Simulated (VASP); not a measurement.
# Tb (Im-3m) in VASP: a series of runs, part 2 of 2

VASP 6.6.1. The steps go on from the part before.

### Step 3. Electric field gradients, PBE, collinear spin, ferromagnetic start

INCAR reads:

```
SYSTEM = Tb
  PREC = Accurate
  ENCUT = 520
  EDIFF = 1E-8
  ISMEAR = -1
  SIGMA = 0.08
  LREAL = .FALSE.
  LASPH = .TRUE.
  NELM = 150
  ALGO = Normal
  ISIF = 2
  LWAVE = .FALSE.
  LCHARG = .FALSE.
  ISPIN = 2
  MAGMOM = 6
  LORBIT = 11
  LMAXMIX = 6
  GGA = PE
  LEFG = .TRUE.
  NBANDS = 20
```

KPOINTS reads:

```
Automatic mesh
0
G
  13 13 13
  0 0 0
```

POSCAR reads:

```
Tb
1.0
   -2.0152260623      2.0152260623      2.0152260623
    2.0152260623     -2.0152260623      2.0152260623
    2.0152260623      2.0152260623     -2.0152260623
Tb
1
Direct
    0.0000000000      0.0000000000      0.0000000000
```

Potentials or basis: VASP PAW PBE potentials, release 64 (Tb).

On the command line:

```
cat potpaw_PBE.64/Tb/POTCAR > POTCAR
mpirun -np 1 vasp_std > vasp.out
```

OUTCAR:

```text
SYSTEM = Tb
   PREC = Accurate
   ENCUT = 520
   EDIFF = 1E-8
   ISMEAR = -1
   LREAL = .FALSE.
   LASPH = .TRUE.
   NELM = 150
   ISIF = 2
   ISPIN = 2
   LORBIT = 11
   GGA = PE

 ion  position               nearest neighbor table
   1  0.000  0.000  0.000-

  LATTYP: Found a body centered cubic cell.
 ALAT       =     4.0304521246

  Lattice vectors:

 A1 = (  -2.0152260623,   2.0152260623,   2.0152260623)
 A2 = (   2.0152260623,  -2.0152260623,   2.0152260623)
 A3 = (   2.0152260623,   2.0152260623,  -2.0152260623)

Analysis of symmetry for initial positions (statically):
=====================================================================
 Subroutine PRICEL returns:
 Original cell was already a primitive cell.

 Routine SETGRP: Setting up the symmetry group for a
 body centered cubic supercell.

 Subroutine GETGRP returns: Found 48 space group operations
 (whereof 48 operations were pure point group operations)
 out of a pool of 48 trial point group operations.

The static configuration has the point symmetry O_h .

Analysis of symmetry for dynamics (positions and initial velocities):
=====================================================================
 Subroutine PRICEL returns:
 Original cell was already a primitive cell.

 Routine SETGRP: Setting up the symmetry group for a
 body centered cubic supercell.

 Subroutine GETGRP returns: Found 48 space group operations
 (whereof 48 operations were pure point group operations)
 out of a pool of 48 trial point group operations.

The dynamic configuration has the point symmetry O_h .

Analysis of structural, dynamic, and magnetic symmetry:
[... 724 lines left out ...]
      1     -40.6942      1.00000
      2     -17.6589      1.00000
      3     -17.6589      1.00000
      4     -17.6589      1.00000
      5      -1.7359      1.00000
      6       2.8065      0.76151
[... 541 lines left out ...]
     19      14.2079      0.00000
     20      16.4861      0.00000

 [... further k-points ...]
[... 5 lines left out ...]
  --------------------------------------------------------------------------------------
  -------------------------------------------------------------------------------------
  Total        0.0489577      0.0489577      0.0489577     -0.0000000      0.0000000     -0.0000000
  in kB        2.3960738      2.3960738      2.3960738     -0.0000000      0.0000000     -0.0000000
  external PRESSURE =       2.3960738 kB  Pullay stress =       0.0000000 kB

 VOLUME and BASIS-vectors are now :
 -----------------------------------------------------------------------------
  energy-cutoff  :      520.00
  volume of cell :       32.74
      direct lattice vectors                 reciprocal lattice vectors
    -2.015226062  2.015226062  2.015226062     0.000000000  0.248111122  0.248111122
     2.015226062 -2.015226062  2.015226062     0.248111122  0.000000000  0.248111122
     2.015226062  2.015226062 -2.015226062     0.248111122  0.248111122  0.000000000

 POSITION                                       TOTAL-FORCE (eV/Angst)
 -----------------------------------------------------------------------------------
      0.00000      0.00000      0.00000         0.000000     -0.000000      0.000000
 -----------------------------------------------------------------------------------
    total drift:                               -0.000000     -0.000000      0.000000

  FREE ENERGIE OF THE ION-ELECTRON SYSTEM (eV)
  ---------------------------------------------------
  free  energy   TOTEN  =        -9.5195463290 eV

  energy  without entropy=       -9.3654686627  energy(sigma->0) =       -9.44250750

 Electric field gradients (V/A^2)
---------------------------------------------------------------------
 ion       V_xx      V_yy      V_zz      V_xy      V_xz      V_yz
---------------------------------------------------------------------
   1      -0.000    -0.000     0.000    -0.001    -0.001    -0.001
---------------------------------------------------------------------

 Electric field gradients after diagonalization (V/A^2)
 (convention: |V_zz| > |V_xx| > |V_yy|)
----------------------------------------------------------------------
 ion       V_xx      V_yy      V_zz     asymmetry (V_yy - V_xx)/ V_zz
----------------------------------------------------------------------
   1       0.001     0.001    -0.001       0.000
----------------------------------------------------------------------

           NMR quadrupolar parameters

 Cq : quadrupolar parameter    Cq=e*Q*V_zz/h
 eta: asymmetry parameters     (V_yy - V_xx)/ V_zz
 Q  : nuclear electric quadrupole moment in mb (millibarn)
----------------------------------------------------------------------
 ion       Cq(MHz)       eta       Q (mb)
----------------------------------------------------------------------
   1      -0.000       0.000       1.000
----------------------------------------------------------------------

 total charge

# of ion       s       p       d       f       tot
--------------------------------------------------
    1        2.084   5.602   0.482   8.151  16.319

 magnetization (x)

# of ion       s       p       d       f       tot
--------------------------------------------------
    1        0.000  -0.046   0.083   5.642   5.679
```

OSZICAR:

```text
N       E                     dE             d eps       ncg     rms          rms(c)
DAV:   1     0.104317756862E+03    0.10432E+03   -0.68192E+03  8676   0.467E+03
DAV:   2     0.659091393824E+01   -0.97727E+02   -0.86144E+02  8444   0.344E+02
DAV:   3    -0.676392949812E+01   -0.13355E+02   -0.12741E+02  9384   0.926E+01
[... 36 lines left out ...]
DAV:  40    -0.951954619804E+01    0.11371E-06   -0.44403E-09  3620   0.163E-03    0.685E-03
DAV:  41    -0.951954622475E+01   -0.26709E-07   -0.33197E-09  3864   0.130E-03    0.370E-03
DAV:  42    -0.951954627428E+01   -0.49537E-07   -0.39464E-09  3688   0.133E-03    0.163E-03
DAV:  43    -0.951954632102E+01   -0.46743E-07   -0.29488E-09  3624   0.769E-04    0.740E-04
DAV:  44    -0.951954632895E+01   -0.79299E-08   -0.15440E-09  3532   0.655E-04
   1 F= -.95195463E+01 E0= -.94425075E+01  d E =-.154078E+00  mag=     5.9021
```

stdout:

```text
POSCAR found type information on POSCAR Tb
 POSCAR found :  1 types and       1 ions
 scaLAPACK will be used
 LDA part: xc-table for (Slater+PW92), standard interpolation
 POSCAR, INCAR and KPOINTS ok, starting setup
 FFT: planning ... GRIDC
 FFT: planning ... GRID_SOFT
 FFT: planning ... GRID
 WAVECAR not read
 entering main loop
ion   1
```

Run time: 3.3 min. Hardware: 1 thread of Intel Xeon 6975P-C (Granite Rapids), shared host; peak memory 0.25 GiB.

What came out:

```
Free energy                                           : -9.5195 eV
Pressure                                              : 0.2 GPa
Net moment                                            : 5.90 μB per cell
Site moments                                          : Tb +5.68 μB
Largest electric field gradient by atom               : zero within the noise of the run
Valence electrons inside the program's atomic spheres : Tb 16.32
```

Levels at points of the mesh, in eV from the Fermi level:
Spin up:
```
           k point  band 8  band 9  band 10  band 11  band 12  band 13  band 14  band 15  band 16  band 17
(0.00, 0.00, 0.00)   -4.07   -3.99    -3.83    -3.83    -3.83     1.71     1.71     1.71     3.84     3.84
```
Spin down:
| k point | band 3 | band 4 | band 5 | band 6 | band 7 | band 8 | band 9 | band 10 |
| --- | --- | --- | --- | --- | --- | --- | --- | --- |
| (0.00, 0.00, 0.00) | -20.56 | -20.56 | -4.64 | -0.09 | -0.09 | -0.09 | 0.69 | 0.69 |

Caveat: the magnetic or orbital state may not be the lowest; spin-orbit coupling is left out, which moves the levels of the heavy elements; semilocal functionals describe open f shells poorly, which spoils levels, moments and volumes. The state reached can hang on the start; a lower one may exist.

### Step 4. Electric field gradients, PBE, collinear spin, ferromagnetic start (33.39 Å³/atom)

This run uses another cell than the first one, of 33.39 Å³/atom.

INCAR reads:

```
ALGO     = Normal         # electronic algorithm
EDIFF    = 1E-8           # SCF threshold, eV
ENCUT    = 520            # plane-wave cutoff, eV
GGA      = PE             # functional
ISIF     = 2              # what is computed and relaxed
ISMEAR   = -1             # smearing method
ISPIN    = 2              # spin polarisation
LASPH    = True           # aspherical terms in the spheres
LCHARG   = False          # write CHGCAR
LEFG     = True         
LMAXMIX  = 6              # l up to which the mixer works
LORBIT   = 11             # projections on sites
LREAL    = False          # projectors in reciprocal space
LWAVE    = False          # write WAVECAR
MAGMOM   = 6              # initial moments
NBANDS   = 20             # bands
NELM     = 150            # most SCF steps
PREC     = Accurate       # precision mode
SIGMA    = 0.08           # smearing width, eV
```

KPOINTS reads:

```
k-points
0
Gamma
  13 13 13
```

POSCAR reads:

```
Tb
1.0
   -2.0285723192      2.0285723192      2.0285723192
    2.0285723192     -2.0285723192      2.0285723192
    2.0285723192      2.0285723192     -2.0285723192
Tb
1
Direct
    0.0000000000      0.0000000000      0.0000000000
```

Potentials or basis: VASP PAW PBE potentials, release 64 (Tb).

On the command line:

```
cat potpaw_PBE.64/Tb/POTCAR > POTCAR
mpirun -np 1 vasp_std > vasp.out
```

OUTCAR:

```text
EDIFF = 1E-8
   ENCUT = 520
   GGA = PE
   ISIF = 2
   ISMEAR = -1
   ISPIN = 2
   LASPH = True
   LORBIT = 11
   LREAL = False
   NELM = 150
   PREC = Accurate

 ion  position               nearest neighbor table
   1  0.000  0.000  0.000-

  LATTYP: Found a body centered cubic cell.
 ALAT       =     4.0571446384

  Lattice vectors:

 A1 = (  -2.0285723192,   2.0285723192,   2.0285723192)
 A2 = (   2.0285723192,  -2.0285723192,   2.0285723192)
 A3 = (   2.0285723192,   2.0285723192,  -2.0285723192)

Analysis of symmetry for initial positions (statically):
=====================================================================
 Subroutine PRICEL returns:
 Original cell was already a primitive cell.

 Routine SETGRP: Setting up the symmetry group for a
 body centered cubic supercell.

 Subroutine GETGRP returns: Found 48 space group operations
 (whereof 48 operations were pure point group operations)
 out of a pool of 48 trial point group operations.

[... 1310 lines left out ...]
     2.028572319  2.028572319 -2.028572319     0.246478765  0.246478765  0.000000000

 POSITION                                       TOTAL-FORCE (eV/Angst)
 -----------------------------------------------------------------------------------
      0.00000      0.00000      0.00000         0.000000      0.000000     -0.000000
 -----------------------------------------------------------------------------------
    total drift:                                0.000000     -0.000000     -0.000000

  FREE ENERGIE OF THE ION-ELECTRON SYSTEM (eV)
  ---------------------------------------------------
  free  energy   TOTEN  =        -9.5197199780 eV

  energy  without entropy=       -9.3635845560  energy(sigma->0) =       -9.44165227

 Electric field gradients (V/A^2)
---------------------------------------------------------------------
 ion       V_xx      V_yy      V_zz      V_xy      V_xz      V_yz
---------------------------------------------------------------------
   1      -0.000    -0.000     0.000    -0.000    -0.000    -0.000
---------------------------------------------------------------------

 Electric field gradients after diagonalization (V/A^2)
 (convention: |V_zz| > |V_xx| > |V_yy|)
----------------------------------------------------------------------
 ion       V_xx      V_yy      V_zz     asymmetry (V_yy - V_xx)/ V_zz
----------------------------------------------------------------------
   1       0.000     0.000    -0.000       0.000
----------------------------------------------------------------------

           NMR quadrupolar parameters

 Cq : quadrupolar parameter    Cq=e*Q*V_zz/h
 eta: asymmetry parameters     (V_yy - V_xx)/ V_zz
 Q  : nuclear electric quadrupole moment in mb (millibarn)
----------------------------------------------------------------------
 ion       Cq(MHz)       eta       Q (mb)
----------------------------------------------------------------------
   1      -0.000       0.000       1.000
----------------------------------------------------------------------

 total charge

# of ion       s       p       d       f       tot
--------------------------------------------------
    1        2.083   5.603   0.470   8.157  16.313

 magnetization (x)

# of ion       s       p       d       f       tot
--------------------------------------------------
    1        0.000  -0.046   0.083   5.637   5.673
```

OSZICAR:

```text
N       E                     dE             d eps       ncg     rms          rms(c)
DAV:   1     0.101949248976E+03    0.10195E+03   -0.68001E+03  8820   0.457E+03
DAV:   2     0.637414473621E+01   -0.95575E+02   -0.84514E+02  8512   0.342E+02
[... 34 lines left out ...]
DAV:  37    -0.951972003667E+01   -0.13594E-06   -0.41338E-09  5736   0.740E-04    0.257E-03
DAV:  38    -0.951972004891E+01   -0.12236E-07   -0.23398E-09  3812   0.997E-04    0.207E-03
DAV:  39    -0.951972001209E+01    0.36820E-07   -0.15263E-09  3668   0.912E-04    0.737E-04
DAV:  40    -0.951971998735E+01    0.24745E-07   -0.85088E-10  3644   0.527E-04    0.377E-04
DAV:  41    -0.951971997659E+01    0.10758E-07   -0.50106E-10  3576   0.524E-04    0.290E-04
DAV:  42    -0.951971997803E+01   -0.14447E-08   -0.44422E-10  3552   0.216E-04
   1 F= -.95197200E+01 E0= -.94416523E+01  d E =-.156135E+00  mag=     5.8998
```

It took 3.3 min on 1 thread of Intel Xeon 6975P-C (Granite Rapids), shared host; peak memory 0.26 GiB.

What came out:

- Free energy: -9.5197 eV
- Pressure: -0.3 GPa
- Net moment: 5.90 μB per cell
- Site moments: Tb +5.67 μB
- Largest electric field gradient by atom: zero within the noise of the run
- Valence electrons inside the program's atomic spheres: Tb 16.31

Caveat: the magnetic or orbital state may not be the lowest; spin-orbit coupling is left out, which moves the levels of the heavy elements; semilocal functionals describe open f shells poorly, which spoils levels, moments and volumes.

### Step 5. The runs side by side

```tsv
task	cell	k mesh for the DOS	occupations for the DOS	gap on the mesh (eV)	pressure (GPa)	moment (μB)
single point	a = 3.490 Å, angles 109.5°, 1 atom	20 × 20 × 20	tetrahedron	-	-	5.90
electric field gradients	a = 3.490 Å, angles 109.5°, 1 atom	-	-	none	0.2	5.90
electric field gradients	a = 3.514 Å, angles 109.5°, 1 atom	-	-	none	-0.3	5.90
```

Alike in all rows: level PBE; potentials or basis VASP PAW PBE potentials, release 64 (Tb); spin collinear, ferromagnetic start; k mesh 13 × 13 × 13; cutoff (eV) 520; smearing fermi-dirac 0.08 eV.

Caveats: the magnetic or orbital state may not be the lowest; spin-orbit coupling is left out, which moves the levels of the heavy elements; semilocal functionals describe open f shells poorly, which spoils levels, moments and volumes; tetrahedron occupations give inexact forces and stress in metals (at least some runs).

Total energies depend on the potentials used, so only differences within one code and one set of settings carry meaning.
